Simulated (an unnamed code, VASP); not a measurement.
## LiCl: VASP beside the unnamed code

File INCAR:

```
ALGO = Normal
EDIFF = 1E-7
EDIFFG = -0.04
ENCUT = 600
GGA = PE
IBRION = 2
ISIF = 3
ISMEAR = 0
LASPH = True
LCHARG = False
LREAL = False
LWAVE = False
NELM = 80
NSW = 90
PREC = Accurate
SIGMA = 0.1
```

The input KPOINTS:

```
k-points
0
Gamma
  4 6 4
```

POSCAR

```
LiCl
1.0
    4.2293013300      0.0000000000      0.0000000000
    0.0000000000      3.0051782700      0.0000000000
   -1.2699401700      0.0000000000      7.1983021200
Li Cl
4 4
Direct
    0.2259386800      0.6595428100      0.8871688900
    0.7740613200      0.1595428100      0.6128311100
    0.7740613200      0.3404571900      0.1128311100
    0.2259386800      0.8404571900      0.3871688900
    0.2740613200      0.3404571900      0.6128311100
    0.7259386800      0.8404571900      0.8871688900
    0.7259386800      0.6595428100      0.3871688900
    0.2740613200      0.1595428100      0.1128311100
```

Input for the unnamed code:

```yaml
crystal:
  lattice:
    - [4.22930133, 0.0, 0.0]
    - [0.0, 3.00517827, 0.0]
    - [-1.26994017, 0.0, 7.19830212]
  atoms:
    - { symbol: Li, position: [0.22593868, 0.65954281, 0.88716889] }
    - { symbol: Li, position: [0.77406132, 0.15954281, 0.61283111] }
    - { symbol: Li, position: [0.77406132, 0.34045719, 0.11283111] }
    - { symbol: Li, position: [0.22593868, 0.84045719, 0.38716889] }
    - { symbol: Cl, position: [0.27406132, 0.34045719, 0.61283111] }
    - { symbol: Cl, position: [0.72593868, 0.84045719, 0.88716889] }
    - { symbol: Cl, position: [0.72593868, 0.65954281, 0.38716889] }
    - { symbol: Cl, position: [0.27406132, 0.15954281, 0.11283111] }
basis:
  ecutwfc: 420
kpoints:
  mp_grid: { grid: [4, 6, 4] }
hamiltonian:
  xc: pbe
scf:
  occupations: { method: gaussian, width: 0.1 }
  lower_state_search: "off"
output:
  forces: true
  stress: true
  eigenvalues: true
relax:
  adjacent_minimum: "off"
  f_tol: 0.04
  max_steps: 70
  cell: { stress_tol: 0.4 }
```

Alike in both runs: task relaxation of cell and atoms; functional PBE; k mesh 4 × 6 × 4; occupations gaussian, width 0.1 eV; no spin polarisation.

|  | VASP | unnamed code |
| --- | --- | --- |
| version | VASP 6.6.1 | unnamed code |
| potentials or method | VASP PAW PBE potentials, release 64 (Li_sv, Cl), cutoff 600 eV | scalar-relativistic, plane waves, PAW |
| valence electrons in the cell | 40 | 40 |

```csv
,VASP,unnamed code,unnamed code less VASP
"gap on the k mesh at the Fermi level, each at its own relaxed structure (eV)",6.39,6.26,-0.130
relaxed volume (Å³/atom),16.76,17.04,+0.283
relaxed length of the cell vector where the two differ most in proportion (Å),5.070,5.135,+0.0656
```

Noted on VASP's run: the cutoff is under 1.25 times that of the potentials, so the pressure is a little rough; the volume moved by over 15 %.

Time and hardware:

|  | VASP | unnamed code |
| --- | --- | --- |
| wall time | not given | 74 s |
| run on | 1 core | 1 thread |
| processor | Intel Xeon Platinum 8259CL (Skylake/Cascade Lake) | Arm Neoverse V1 |
| launch command | `mpirun -np 1 vasp_std > vasp.out` | `dft run input.yaml --threads 1 --pin off --max-ram 2560MiB --backend cpu --events-out ev --progress --plain --runs-dir out` |

Each time is that of a single run on a host shared with other jobs, which can slow it. The unnamed code's time covers its whole relaxation, of 10 steps. The unnamed code was a development build. These times show the scale of the cost.
